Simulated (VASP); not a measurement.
Input of a VASP 6.6.1 run:

INCAR

```
SYSTEM = HfSn2Se6
PREC = Accurate
ENCUT = 600
EDIFF = 1E-6
ISMEAR = 0
SIGMA = 0.02
LREAL = .False.
LASPH = .True.
NELM = 60
ALGO = Normal
ISIF = 3
LWAVE = .False.
LCHARG = .False.
GGA = PE
IBRION = 2
NSW = 100
EDIFFG = -0.01
KPAR = 4
```

KPOINTS

```
Automatic mesh
0
Gamma
  6 6 6
  0 0 0
```

Contents of POSCAR:

```
HfSn2Se6
1.0
    6.6873682000      0.0000000000      0.0000000000
   -3.3436841000      5.7914308000      0.0000000000
    0.0000000000      0.0000000000      7.0982450000
Hf Sn Se
1 2 6
Direct
    0.0000000000      0.0000000000      0.0000000000
    0.6666667000      0.3333333000      0.0000000000
    0.3333333000      0.6666667000      0.0000000000
    0.3304010000      0.3304010000      0.7765390000
    0.0000000000      0.6695990000      0.7765390000
    0.6695990000      0.0000000000      0.7765390000
    0.0000000000      0.3304010000      0.2234610000
    0.6695990000      0.6695990000      0.2234610000
    0.3304010000      0.0000000000      0.2234610000
```

Potentials or basis: VASP PAW PBE potentials, release 64 (Hf_pv, Sn_d, Se).

The run is started by

```console
$ cat potpaw_PBE.64/Hf_pv/POTCAR potpaw_PBE.64/Sn_d/POTCAR potpaw_PBE.64/Se/POTCAR > POTCAR
$ mpirun -np 4 vasp_std > vasp.out
```

(1) Predict the relaxed cell.

(2) Predict the relaxed volume.

(3) Estimate the space group after relaxing (to 0.1 Å).

Results:

(1) a = 6.684 Å, b = 6.684 Å, c = 7.102 Å, α = 90.00°, β = 90.00°, γ = 120.00°.

(2) 30.53 Å³/atom.

(3) P-31m (No. 162).

Caveat: this functional lacks dispersion, which binds layers or chains, so the pressure and a relaxed spacing across them are unreliable.

The PBE cell relaxation behind this (9 atoms in its input) took 12 min of wall time on 4 MPI ranks of virtual AMD Turin. The host was shared with other jobs, which can slow a run.
